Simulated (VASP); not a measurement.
# GeCN2 (P1) in VASP: further runs

GeCN2 is run at these levels: PBEsol; tasks: single point.

Everything below comes from runs of VASP 6.6.1. Logs are shortened: lines on timing, memory, paths and dates and some standing lists are left out, and cuts for length are marked.

## (1) The cell of the first run

The typed cell holds 4 atoms: a = 5.672 Å, b = 5.569 Å, c = 5.551 Å, α = 37.83°, β = 38.04°, γ = 37.39°.

## (2) Single point, PBEsol (atoms moved at random and the cell strained at random)

File INCAR:

```
PREC = Accurate
ENCUT = 520
EDIFF = 1E-6
ISMEAR = 0
SIGMA = 0.02
LREAL = False
LASPH = True
NELM = 100
ALGO = Normal
ISIF = 2
LWAVE = False
LCHARG = False
GGA = PS
NBANDS = 22
```

File KPOINTS:

```
Automatic mesh
0
Gamma
  9 9 9
```

File POSCAR:

```
GeCN2
1.0
    1.8798730434      1.1321173495      5.2301499469
   -1.7238876852      1.1011565277      5.1798161891
    0.0511798209     -2.0365924671      5.1635986797
Ge C N
1 1 2
Direct
    0.0048212352     -0.0220325158      0.0088182780
    0.4824068697      0.5110166788      0.4999368164
    0.3935252586      0.4381402824      0.4071859881
    0.6192466365      0.5728755547      0.5840589175
```

Potentials or basis: VASP PAW PBE potentials, release 64 (Ge_d, C, N).

Launch:

```console
$ cat potpaw_PBE.64/Ge_d/POTCAR potpaw_PBE.64/C/POTCAR potpaw_PBE.64/N/POTCAR > POTCAR
$ mpirun -np 1 vasp_std > vasp.out
```

OUTCAR:

```text
PREC = Accurate
   ENCUT = 520
   EDIFF = 1E-6
   ISMEAR = 0
   LREAL = False
   LASPH = True
   NELM = 100
   ISIF = 2
   GGA = PS

 ion  position               nearest neighbor table
   1  0.005  0.978  0.009-   3 2.33
   2  0.482  0.511  0.500-   3 1.32   4 1.48
   3  0.394  0.438  0.407-   2 1.32   1 2.33
   4  0.619  0.573  0.584-   2 1.48

  LATTYP: Found a triclinic cell.
 ALAT       =     3.6591351266
 B/A-ratio  =     1.7929292900
 C/A-ratio  =     0.9852271445
 COS(alpha) =     0.0041633052
 COS(beta)  =     0.5077250936
 COS(gamma) =     0.5293574644

  Lattice vectors:

 A1 = (   1.8286932225,   3.1687098166,   0.0665512672)
 A2 = (   3.5525809077,   2.0675532889,  -5.1132649219)
 A3 = (  -1.7750675061,   3.1377489948,   0.0162175094)

Analysis of symmetry for initial positions (statically):
=====================================================================
 Subroutine PRICEL returns:
 Original cell was already a primitive cell.

 Routine SETGRP: Setting up the symmetry group for a
 triclinic supercell.

 Subroutine GETGRP returns: Found  1 space group operations
 (whereof  1 operations were pure point group operations)
 out of a pool of  2 trial point group operations.

The static configuration has the point symmetry C_1 .

Analysis of symmetry for dynamics (positions and initial velocities):
=====================================================================
 Subroutine PRICEL returns:
 Original cell was already a primitive cell.

 Routine SETGRP: Setting up the symmetry group for a
 triclinic supercell.

 Subroutine GETGRP returns: Found  1 space group operations
 (whereof  1 operations were pure point group operations)
 out of a pool of  2 trial point group operations.

The dynamic configuration has the point symmetry C_1 .

 Subroutine INISYM returns: Found  1 space group operations
 (whereof  1 operations are pure point group operations),
 and found     1 'primitive' translations

----------------------------------------------------------------------------------------

                                     Primitive cell

  volume of cell :      58.9651

  direct lattice vectors                    reciprocal lattice vectors
     1.879873043  1.132117350  5.230149947     0.275334063  0.155457444  0.058585481
    -1.723887685  1.101156528  5.179816189    -0.279783789  0.160081628  0.065911459
     0.051179821 -2.036592467  5.163598680     0.001779798 -0.318045466  0.068204353

  length of vectors
     5.671867490  5.569095995  5.550953033     0.321571332  0.329012791  0.325281294

  position of ions in fractional coordinates (direct lattice)
     0.004821235  0.977967484  0.008818278
     0.482406870  0.511016679  0.499936816
     0.393525259  0.438140282  0.407185988
     0.619246637  0.572875555  0.584058918

  ion indices of the primitive-cell ions
   primitive index   ion index
                 1           1
                 2           2
                 3           3
                 4           4

----------------------------------------------------------------------------------------

 KPOINTS: Automatic mesh

Automatic generation of k-mesh.
 Grid dimensions read from file:
 generate k-points for:    9    9    9

 Generating k-lattice:

  Cartesian coordinates                     Fractional coordinates (reciprocal lattice)
     0.030592674  0.017273049  0.006509498     0.111111111 -0.000000000  0.000000000
    -0.031087088  0.017786848  0.007323495    -0.000000000  0.111111111 -0.000000000
     0.000197755 -0.035338385  0.007578261     0.000000000  0.000000000  0.111111111

  Length of vectors
     0.035730148  0.036556977  0.036142366

  Shift w.r.t. Gamma in fractional coordinates (k-lattice)
     0.000000000  0.000000000  0.000000000

 Subroutine IBZKPT returns following result:
 ===========================================

 Found    365 irreducible k-points:

 Following reciprocal coordinates:
            Coordinates               Weight
  0.000000  0.000000  0.000000      1.000000
  0.111111  0.000000  0.000000      2.000000
  0.222222  0.000000  0.000000      2.000000
  0.333333  0.000000  0.000000      2.000000
  0.444444  0.000000  0.000000      2.000000
  0.000000  0.111111  0.000000      2.000000
[... 16 lines left out ...]
 -0.111111  0.222222  0.000000      2.000000
  0.000000  0.333333  0.000000      2.000000
 [... further k-points ...]
   k-points           NKPTS =    365   k-points in BZ     NKDIM =    365   number of bands    NBANDS=     22
   number of dos      NEDOS =    301   number of ions     NIONS =      4
   total plane-waves  NPLWV =  74088
   dimension x,y,z NGX =    42 NGY =   42 NGZ =   42
   dimension x,y,z NGXF=    84 NGYF=   84 NGZF=   84
   ions per type =               1   1   2
   NGX,Y,Z   is equivalent  to a cutoff of  12.31, 12.54, 12.58 a.u.
   NGXF,Y,Z  is equivalent  to a cutoff of  24.62, 25.08, 25.16 a.u.
 SYSTEM =  unknown system
   PREC   = accura    normal or accurate (medium, high low for compatibility)
   ISTART =      0    job   : 0-new  1-cont  2-samecut
   ICHARG =      2    charge: 1-file 2-atom 10-const
   ISPIN  =      1    spin polarized calculation?
   LNONCOLLINEAR =      F non collinear calculations
   LSORBIT =      F    spin-orbit coupling
   LASPH  =      T    aspherical Exc in radial PAW
   ENCUT  =  520.0 eV  38.22 Ry    6.18 a.u.  10.55 10.35 10.32*2*pi/ulx,y,z
   NELM   =    100;   NELMIN=  2; NELMDL= -5     # of ELM steps
   EDIFF  = 0.1E-05   stopping-criterion for ELM
   LREAL  =      F    real-space projection
   EDIFFG = 0.1E-04   stopping-criterion for IOM
   NSW    =      0    number of steps for IOM
   IBRION =     -1    ionic relax: 0-MD 1-quasi-New 2-CG
   NFREE  =      0    steps in history (QN), initial steepest desc. (CG)
   ISIF   =      2    stress and relaxation
   ISYM   =      2    0-nonsym 1-usesym 2-fastsym
   POTIM  = 0.5000    time-step for ionic-motion
   TEBEG  =    0.0;   TEEND  =   0.0 temperature during run
   PSTRESS=    0.0 pullay stress
   NELECT =      28.0000    total number of electrons
   NUPDOWN=      -1.0000    fix difference up-down
   EMIN   =  10.00;   EMAX   =-10.00  energy-range for DOS
   EFERMI =   0.00;   METHOD = LEGACY
   ISMEAR =     0;   SIGMA  =   0.02  broadening in eV -4-tet -1-fermi 0-gaus
   EFERMI_NEDOS =   21; number of points for ismear=-14 and -15
   IALGO  =     38    algorithm
   IMIX   =      4    mixing-type and parameters
     AMIX     =   0.40;   BMIX     =  1.00
     AMIX_MAG =   1.60;   BMIX_MAG =  1.00
  volume/ion in A,a.u.               =      14.74        99.48
  Fermi-wavevector in a.u.,A,eV,Ry     =   1.277210  2.413578 22.194728  1.631266
  Thomas-Fermi vector in A             =   2.409823
   LORBIT       =      0    0 simple, 1 ext, 2 COOP (PROOUT), +10 PAW based schemes
   GGA     = PS    functional components
   LHFCALC =     F    Hartree Fock is set to
   AEXX    =    0.0000 exact exchange contribution
   IVDW    =     0    specifies the selected vdW correction
   LEPSILON=     F    determine dielectric tensor
   LRPA    =     F    only Hartree local field effects (RPA)
 non-spin polarized calculation
 Gauss-broadening in eV      SIGMA  =   0.02
  energy-cutoff  :      520.00
  volume of cell :       58.97
 maximum number of plane-waves:      1603
 NGX is ok and might be reduce to    42
   NGX = 21   NGY = 21   NGZ = 21

 number of electron      27.9999999 magnetization

 Free energy of the ion-electron system (eV)
  ---------------------------------------------------
  ext. energy  EPLUGINS =         0.00000000
  ---------------------------------------------------
  free energy    TOTEN  =       -29.07748220 eV

  energy without entropy =      -29.07748220  energy(sigma->0) =      -29.07748220

 E-fermi :   3.0539     XC(G=0):  -9.6985

 val. band max:        2.9134266234   @ k =   0.4444  -0.2222   0.4444
 cond. band min:       3.9971701671   @ k =   0.4444   0.4444   0.4444
 fundamental gap:      1.0837435436
 Fermi energy:         3.0538913292

 k-point     1 :       0.0000    0.0000    0.0000
  band No.  band energies     occupation
      1     -21.8059      2.00000
      2     -21.8014      2.00000
      3     -21.7989      2.00000
      4     -21.7925      2.00000
      5     -21.7875      2.00000
      6     -15.1219      2.00000
[... 14 lines left out ...]
     21      10.1294      0.00000
     22      13.6210      0.00000

 k-point     2 :       0.1111    0.0000    0.0000
  band No.  band energies     occupation
      1     -21.8065      2.00000
      2     -21.7998      2.00000
      3     -21.7980      2.00000
      4     -21.7929      2.00000
      5     -21.7885      2.00000
      6     -15.0790      2.00000
[... 14 lines left out ...]
     21      10.3757      0.00000
     22      12.4421      0.00000

 k-point     3 :       0.2222    0.0000    0.0000
  band No.  band energies     occupation
      1     -21.8088      2.00000
      2     -21.7965      2.00000
      3     -21.7952      2.00000
      4     -21.7935      2.00000
      5     -21.7903      2.00000
      6     -14.9677      2.00000
[... 14 lines left out ...]
     21      10.8682      0.00000
     22      11.4204      0.00000
[... 476 lines left out ...]
 k-point    23 :      -0.1111    0.2222    0.0000
  band No.  band energies     occupation
      1     -21.8053      2.00000
      2     -21.8004      2.00000
      3     -21.7984      2.00000
      4     -21.7918      2.00000
      5     -21.7872      2.00000
      6     -14.8783      2.00000
[... 14 lines left out ...]
     21      10.9400      0.00000
     22      11.5039      0.00000

 k-point    24 :       0.0000    0.3333    0.0000
  band No.  band energies     occupation
      1     -21.8081      2.00000
      2     -21.8014      2.00000
      3     -21.7954      2.00000
      4     -21.7913      2.00000
      5     -21.7862      2.00000
      6     -14.8254      2.00000
[... 14 lines left out ...]
     21      10.9754      0.00000
     22      12.0124      0.00000

 [... further k-points ...]

------------------------ aborting loop because EDIFF is reached ----------------------------------------

  FORCE on cell =-STRESS in cart. coord.  units (eV):
  Direction    XX          YY          ZZ          XY          YZ          ZX
  --------------------------------------------------------------------------------------
  -------------------------------------------------------------------------------------
  Total       -1.7467739     -2.0429593    -20.6487836     -0.4607497     -0.6556165     -1.3451955
  in kB      -47.4626641    -55.5104995   -561.0607605    -12.5193129    -17.8141587    -36.5511326
  external PRESSURE =    -221.3446414 kB  Pullay stress =       0.0000000 kB

 VOLUME and BASIS-vectors are now :
 -----------------------------------------------------------------------------
  energy-cutoff  :      520.00
  volume of cell :       58.97
      direct lattice vectors                 reciprocal lattice vectors
     1.879873043  1.132117350  5.230149947     0.275334063  0.155457444  0.058585481
    -1.723887685  1.101156528  5.179816189    -0.279783789  0.160081628  0.065911459
     0.051179821 -2.036592467  5.163598680     0.001779798 -0.318045466  0.068204353

 POSITION                                       TOTAL-FORCE (eV/Angst)
 -----------------------------------------------------------------------------------
     -1.67639      1.06439      5.13644         0.046877      0.025120     -0.666473
      0.05151      0.09068      7.75151         0.689834      0.492551      0.717847
      0.00531      0.09871      6.43023         0.311913     -0.198133      6.475276
      0.20642      0.14240      9.22199        -1.048624     -0.319537     -6.526650
 -----------------------------------------------------------------------------------
    total drift:                                0.000187      0.000127      0.000018

  FREE ENERGIE OF THE ION-ELECTRON SYSTEM (eV)
  ---------------------------------------------------
  free  energy   TOTEN  =       -29.0774821965 eV

  energy  without entropy=      -29.0774821965  energy(sigma->0) =      -29.07748220
```

Run time: 6.2 min. Hardware: 1 thread of Intel Xeon 6975P-C (Granite Rapids), shared host; peak memory 0.6 GiB.

What came out:

```yaml
Free_energy: -29.0775 eV
Pressure: -22.1 GPa
Largest_force: 6.618 eV/Å
Band_gap_on_the_k_mesh: 1.08 eV, indirect (least direct gap 1.59 eV)
```

Forces in eV/Å, atoms in the order of the input:
```
Ge   0.047  0.025 -0.666
C    0.690  0.493  0.718
N    0.312 -0.198  6.475
N   -1.049 -0.320 -6.527
```

Caveat: the cell differs from its parent crystal (atoms moved at random and the cell strained at random); the PAW data sets were made with another functional, which shifts forces and pressure a little.

## (3) Single point, PBEsol (one atom moved)

File INCAR:

```
SYSTEM = GeCN2
  ALGO = Normal
  EDIFF = 1E-6
  ENCUT = 520
  GGA = PS
  ISIF = 2
  ISMEAR = 0
  LASPH = .TRUE.
  LCHARG = .TRUE.
  LELF = .TRUE.
  LREAL = .FALSE.
  LVHAR = .TRUE.
  LWAVE = .FALSE.
  NBANDS = 22
  NELM = 100
  PREC = Accurate
  SIGMA = 0.02
```

File KPOINTS:

```
k-points
0
G
  9 9 9
  0 0 0
```

File POSCAR:

```
GeCN2
1.0
    1.7937903697      1.0356453528      4.9219572124
   -1.7937903697      1.0356453528      4.9219572124
    0.0000000000     -2.0712907057      4.9219572124
Ge C N
1 1 2
Direct
    0.0000000000      0.0000000000      0.0000000000
    0.5000000000      0.5000000000      0.5000000000
    0.4160956000      0.4160956000      0.4160956000
    0.6546220421      0.4621190574      0.6234990223
```

Potentials or basis: VASP PAW PBE potentials, release 64 (Ge_d, C, N).

Launch:

```console
$ cat potpaw_PBE.64/Ge_d/POTCAR potpaw_PBE.64/C/POTCAR potpaw_PBE.64/N/POTCAR > POTCAR
$ mpirun -np 1 vasp_std > vasp.out
```

Run time: 4.5 min. Hardware: 1 thread of Intel Xeon 6975P-C (Granite Rapids), shared host; peak memory 0.57 GiB.

The run converged. Its results:

- Free energy: -30.2738 eV
- Pressure: -2.1 GPa
- Largest force: 2.123 eV/Å
- Band gap on the k mesh: 0.74 eV, indirect (least direct gap 1.57 eV)

Forces in eV/Å, atoms in the order of the input:
```
Ge  -0.020 -0.015  0.140
C    1.954 -0.802 -0.213
N   -0.486  0.145 -0.472
N   -1.448  0.672  0.545
```

Stress tensor (GPa, compression positive):
```
-2.94 -1.09  2.86
-1.09 -3.72 -1.33
 2.86 -1.33  0.34
```

Levels at points of the mesh, in eV from the valence-band top:
```tsv
k point	band 12	band 13	band 14	band 15	band 16	band 17
(0.00, 0.00, 0.00)	-2.15	-1.97	-1.78	2.32	2.54	3.73
```

Caveat: the cell differs from its parent crystal (one atom moved); the PAW data sets were made with another functional, which shifts forces and pressure a little. A k mesh can miss the band edges.
